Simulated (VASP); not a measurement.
# Sb (P6_3/mmc) in VASP: further runs, part 2 of 2

VASP 6.6.1.

### Step 4. Vibrations by perturbation theory, PBE

File INCAR:

```
PREC     = Accurate       # precision mode
ENCUT    = 520            # plane-wave cutoff, eV
EDIFF    = 1E-8           # SCF threshold, eV
ISMEAR   = -1             # smearing method
SIGMA    = 0.05           # smearing width, eV
LREAL    = F              # projectors in reciprocal space
LASPH    = T              # aspherical terms in the spheres
NELM     = 60             # most SCF steps
ALGO     = Normal         # electronic algorithm
ISIF     = 2              # what is computed and relaxed
LWAVE    = F              # write WAVECAR
LCHARG   = F              # write CHGCAR
GGA      = PE             # functional
NBANDS   = 12             # bands
IBRION   = 8              # ionic algorithm
NSW      = 1              # ionic steps
```

File KPOINTS:

```
Automatic mesh
0
Gamma
  7 7 4
```

File POSCAR:

```
Sb
1.0
    3.3545324186      0.0000000000      0.0000000000
   -1.6772662093      2.9051102923      0.0000000000
    0.0000000000      0.0000000000      5.4701606500
Sb
2
Direct
    0.6666666667      0.3333333333      0.7500000000
    0.3333333333      0.6666666667      0.2500000000
```

Potentials or basis: VASP PAW PBE potentials, release 64 (Sb).

Launch:

```sh
$ cat potpaw_PBE.64/Sb/POTCAR > POTCAR
$ mpirun -np 1 vasp_std > vasp.out
```

OUTCAR:

```text
PREC = Accurate
   ENCUT = 520
   EDIFF = 1E-8
   ISMEAR = -1
   LREAL = F
   LASPH = T
   NELM = 60
   ISIF = 2
   GGA = PE
   IBRION = 8
   NSW = 1

 ion  position               nearest neighbor table
   1  0.667  0.333  0.750-   2 3.35   2 3.35   2 3.35   2 3.35   2 3.35   2 3.35
   2  0.333  0.667  0.250-   1 3.35   1 3.35   1 3.35   1 3.35   1 3.35   1 3.35

  LATTYP: Found a hexagonal cell.
 ALAT       =     3.3545324186
 C/A-ratio  =     1.6306775334

  Lattice vectors:

 A1 = (   3.3545324186,   0.0000000000,   0.0000000000)
 A2 = (  -1.6772662093,   2.9051102923,   0.0000000000)
 A3 = (   0.0000000000,   0.0000000000,   5.4701606500)

Analysis of symmetry for initial positions (statically):
=====================================================================
 Subroutine PRICEL returns:
 Original cell was already a primitive cell.

 Routine SETGRP: Setting up the symmetry group for a
 hexagonal supercell.

 Subroutine GETGRP returns: Found 24 space group operations
 (whereof 12 operations were pure point group operations)
 out of a pool of 24 trial point group operations.

The static configuration has the point symmetry D_3d.
 The point group associated with its full space group is D_6h.

Analysis of symmetry for dynamics (positions and initial velocities):
=====================================================================
 Subroutine PRICEL returns:
 Original cell was already a primitive cell.

 Routine SETGRP: Setting up the symmetry group for a
[... 554 lines left out ...]

[... ionic steps 2 to 3 ...]

--------------------------------------- Ionic step        4  -------------------------------------------

------------------------ aborting loop because EDIFF is reached ----------------------------------------

[... ionic steps 5 to 5 ...]

--------------------------------------- Ionic step        6  -------------------------------------------

 Free energy of the ion-electron system (eV)
  ---------------------------------------------------
  ---------------------------------------------------
  free energy    TOTEN  =        -0.03588951 eV

  energy without entropy =       -0.03588951

------------------------ aborting loop because EDIFF is reached ----------------------------------------

 INTERNAL STRAIN TENSOR  FOR ION    1  DIRECTION 3   (eV/Angst):
 -----------------------------------------------------------------------------
    -0.00776 -0.00000  0.00000
    -0.00000 -0.00776 -0.00000
    -0.00000  0.00000  0.01539

 INTERNAL STRAIN TENSOR FOR ION    2 for displacements in x,y,z  (eV/Angst):
          X           Y           Z          XY          YZ          ZX
  --------------------------------------------------------------------------------
  x     0.00000     0.00000     0.00000    -0.79194     0.00000     0.00000
  y    -0.79194     0.79194     0.00000     0.00000     0.00000     0.00000
  z     0.00000     0.00000     0.00000     0.00000     0.00000    -0.00000

 SECOND DERIVATIVES (NOT SYMMETRIZED)
 ------------------------------------
               1X          1Y          1Z          2X          2Y          2Z
  1X     1.592328    0.000000    0.000000   -1.592328    0.000000    0.000000
  1Y     0.000000    1.592328    0.000000    0.000000   -1.592328    0.000000
  1Z    -0.000000   -0.000000   -1.703235    0.000000    0.000000    1.703235
  2X    -1.592328    0.000000    0.000000    1.592328    0.000000    0.000000
  2Y     0.000000   -1.592328    0.000000    0.000000    1.592328    0.000000
  2Z     0.000000    0.000000    1.703235   -0.000000   -0.000000   -1.703235

 Eigenvectors and eigenvalues of the dynamical matrix
 ----------------------------------------------------

   1 f  =    2.614981 THz    16.430409 2PiTHz   87.226368 cm-1    10.814686 meV
             X         Y         Z           dx          dy          dz
      1.677266  0.968370  4.102620    -0.000000   -0.000000   -0.707107
     -0.000000  1.936740  1.367540     0.000000    0.000000    0.707107

   2 f  =    0.000000 THz     0.000000 2PiTHz    0.000001 cm-1     0.000000 meV
             X         Y         Z           dx          dy          dz
      1.677266  0.968370  4.102620    -0.000000   -0.000000   -0.707107
     -0.000000  1.936740  1.367540     0.000000    0.000000   -0.707107

   3 f/i=    0.000000 THz     0.000000 2PiTHz    0.000000 cm-1     0.000000 meV
             X         Y         Z           dx          dy          dz
      1.677266  0.968370  4.102620     0.000000   -0.707107    0.000000
     -0.000000  1.936740  1.367540     0.000000   -0.707107    0.000000
[... 11 lines left out ...]
   6 f/i=    2.528410 THz    15.886471 2PiTHz   84.338690 cm-1    10.456660 meV
             X         Y         Z           dx          dy          dz
      1.677266  0.968370  4.102620     0.707107   -0.000000   -0.000000
     -0.000000  1.936740  1.367540    -0.707107    0.000000    0.000000

--------------------------------------------------------------------------------------------------------

 ELASTIC MODULI CONTR FROM IONIC RELAXATION (kBar)
 Direction    XX          YY          ZZ          XY          YZ          ZX
 --------------------------------------------------------------------------------
 XX          -0.0000      0.0000      0.0000      0.0000      0.0000     -0.0000
 YY           0.0000     -0.0000      0.0000     -0.0000      0.0000      0.0000
 ZZ           0.0000      0.0000      0.0000      0.0000      0.0000      0.0000
 XY           0.0000     -0.0000      0.0000     -0.0000      0.0000      0.0000
 YZ           0.0000      0.0000      0.0000      0.0000      0.0000      0.0000
 ZX          -0.0000      0.0000      0.0000      0.0000      0.0000     -0.0000
 --------------------------------------------------------------------------------
```

OSZICAR:

```text
N       E                     dE             d eps       ncg     rms          rms(c)
DAV:   1     0.338526586134E+02    0.33853E+02   -0.36296E+03   576   0.662E+02
DAV:   2    -0.600733140525E+01   -0.39860E+02   -0.38297E+02   784   0.107E+02
DAV:   3    -0.771484261624E+01   -0.17075E+01   -0.16971E+01   732   0.248E+01
DAV:   4    -0.772774589716E+01   -0.12903E-01   -0.12901E-01   652   0.265E+00
[... 36 lines left out ...]
RMM:   8    -0.358896484742E-01   -0.55453E-06   -0.31955E-06  1202   0.425E-05    0.174E-05
RMM:   9    -0.358896252319E-01    0.23242E-07   -0.34385E-06  1204   0.282E-05    0.168E-06
RMM:  10    -0.358897189570E-01   -0.93725E-07   -0.43415E-06  1188   0.136E-05    0.125E-06
RMM:  11    -0.358895739065E-01    0.14505E-06   -0.27950E-06  1015   0.121E-05    0.120E-07
RMM:  12    -0.358895134530E-01    0.60454E-07   -0.21293E-06   659   0.114E-05    0.500E-08
 Linear response finished
```

Run time: 3.6 min. Hardware: 1 thread of AMD EPYC 7R13, shared host; peak memory 0.23 GiB.

Results:

```yaml
Highest_phonon_frequency_at_Γ: 87 cm⁻¹
Most_unstable_mode: 84i cm⁻¹
```

Phonon frequencies in cm⁻¹ (negative: imaginary):
```tsv
q point	frequencies
(0.000, 0.000, 0.000)	-84 -84 0 0 0 87
```

Caveat: the cell stands under pressure or tension, which shifts response properties; some modes are imaginary; spin-orbit coupling is left out, which moves the levels of the heavy elements.

### Step 5. Elastic constants, LDA

File INCAR:

```
PREC = Accurate ; ENCUT = 600
EDIFF = 1E-8 ; ISMEAR = -1
SIGMA = 0.05 ; LREAL = False
LASPH = True ; NELM = 80
ALGO = Normal ; ISIF = 3
LWAVE = False ; LCHARG = False
IBRION = 6 ; NFREE = 2
POTIM = 0.015 ; NSW = 1
```

KPOINTS is that of step 4.

POSCAR is that of step 4.

Potentials or basis: VASP PAW LDA potentials, release 64 (Sb).

Launch:

```sh
$ cat potpaw_LDA.64/Sb/POTCAR > POTCAR
$ mpirun -np 1 vasp_std > vasp.out
```

Run time: 5.8 min. Hardware: 1 thread of AMD EPYC 7R13, shared host; peak memory 0.21 GiB.

Results (log left out):

| Quantity | Value |
| --- | --- |
| Voigt bulk modulus | 61 GPa |
| Highest phonon frequency at Γ | 64 cm⁻¹ |
| Most unstable mode | 79i cm⁻¹ |

Phonon frequencies in cm⁻¹ (negative: imaginary):
```tsv
q point	frequencies
(0.000, 0.000, 0.000)	-79 -79 0 0 0 64
```

Elastic tensor in Voigt notation (GPa, in the Cartesian axes of the cell as first typed):
```
108  38  36   0   0   0
 38 108  36   0   0   0
 36  36 111   0   0   0
  0   0   0  20   0   0
  0   0   0   0  20   0
  0   0   0   0   0  35
```

Clamped-ion elastic tensor (GPa):
```
108  38  36   0   0   0
 38 108  36   0   0   0
 36  36 111   0   0   0
  0   0   0  20   0   0
  0   0   0   0  20   0
  0   0   0   0   0  35
```

Pressure term: the pressures along x, y and z are −1.9, −1.9 and −3.2 GPa, from OUTCAR's first "in kB" line. VASP's IBRION = 6 tables leave the pressure out of the nine constants of the upper-left block (C11, C12, …, C33). This is a convention, and it matters only for a stressed cell: the moduli and the test of stability need the slopes of stress against strain, which include it. So each of those nine had the mean of the pressures along its two axes added, and the others, such as C44, are unchanged. For a stress that isn't hydrostatic this is approximate, and the constants may still be off by about 1.2 GPa. That makes C11 108 GPa in place of 110, and the Voigt bulk modulus 61 GPa in place of 63.

Caveat: the cell is under stress, which shifts elastic constants; some modes are imaginary; spin-orbit coupling is left out, which moves the levels of the heavy elements.
